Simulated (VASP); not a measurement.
Set up this calculation in VASP 6.6.1, as the native input.

```
Task                   : relaxation of cell and atoms
Functional             : r2SCAN
Potentials or basis    : VASP PAW PBE potentials, release 64 (Na_sv, F)
Cutoff                 : 1250 eV
k mesh                 : 8 × 8 × 8
Occupations            : fermi-dirac, width 0.02 eV
Spin                   : no spin polarisation
Dipole correction      : no
Further INCAR settings : ALGO = Normal; EDIFF = 1e-07; IBRION = 2; EDIFFG = -0.005; NSW = 80; ISIF = 3
```

Crystal: NaF.

```
Na F
1.0
     0.00000    2.57709    2.57709
     2.57709    0.00000    2.57709
     2.57709    2.57709    0.00000
Na F
1 1
Direct
  0.00000 0.00000 0.00000
  0.25000 0.25000 0.25000
```

One way to write it, as run:

POSCAR

```
NaF
1.0
    0.0000000000      2.5770889018      2.5770889018
    2.5770889018      0.0000000000      2.5770889018
    2.5770889018      2.5770889018      0.0000000000
Na F
1 1
Direct
    0.0000000000      0.0000000000      0.0000000000
    0.2500000000      0.2500000000      0.2500000000
```

INCAR.step1

```
SYSTEM = NaF
  PREC = Accurate
  ENCUT = 1250
  ISMEAR = -1
  SIGMA = 0.02
  LREAL = .FALSE.
  LASPH = .TRUE.
  NELM = 120
  GGA = PE
  ALGO = Normal
  EDIFF = 1E-5
  LWAVE = .TRUE.
  LCHARG = .FALSE.
  GGA_COMPAT = .FALSE.
  IBRION = 2
  ISIF = 3
  EDIFFG = -0.005
  NELMIN = 4
  NSW = 100
```

INCAR.step2

```
SYSTEM = NaF
  PREC = Accurate
  ENCUT = 1250
  EDIFF = 1E-7
  ISMEAR = -1
  SIGMA = 0.02
  LREAL = .FALSE.
  LASPH = .TRUE.
  NELM = 120
  ALGO = Normal
  ISIF = 3
  LWAVE = .FALSE.
  LCHARG = .FALSE.
  METAGGA = R2SCAN
  LMIXTAU = .TRUE.
  IBRION = 2
  NSW = 80
  EDIFFG = -0.005
  ISTART = 1
  GGA_COMPAT = .FALSE.
  NELMIN = 4
```

KPOINTS

```
regular mesh
0
G
  8 8 8
  0 0 0
```

Potentials or basis: VASP PAW PBE potentials, release 64 (Na_sv, F).

Run with:

```sh
$ cat potpaw_PBE.64/Na_sv/POTCAR potpaw_PBE.64/F/POTCAR > POTCAR
$ cp INCAR.step1 INCAR
$ mpirun -np 1 vasp_std > vasp.out
$ cp INCAR.step2 INCAR
$ mpirun -np 1 vasp_std > vasp.out
```

Results of the run:

```yaml
Relaxed_volume: 16.25 Å³/atom
Relaxed_cell: a = 3.582 Å, b = 3.582 Å, c = 3.582 Å, α = 60.00°, β = 60.00°, γ = 60.00°
Space_group_after_relaxing_to_0.1_Å: F-43m (No. 216)
Energy_gained_by_relaxing: 5.2 meV/atom
Ionic_steps: 3
Pressure_after_relaxing: 0.0 GPa
Band_gap_on_the_k_mesh: 6.25 eV
```

Caveat: the structure was generated, so it needn't be the stable form of NaF; the PAW data sets were made with another functional, which shifts forces and pressure a little.

Run time: 4.6 min on 1 thread of Intel(R) Xeon(R) 6975P-C (Granite Rapids) (shared host), peak memory 0.29 GiB.
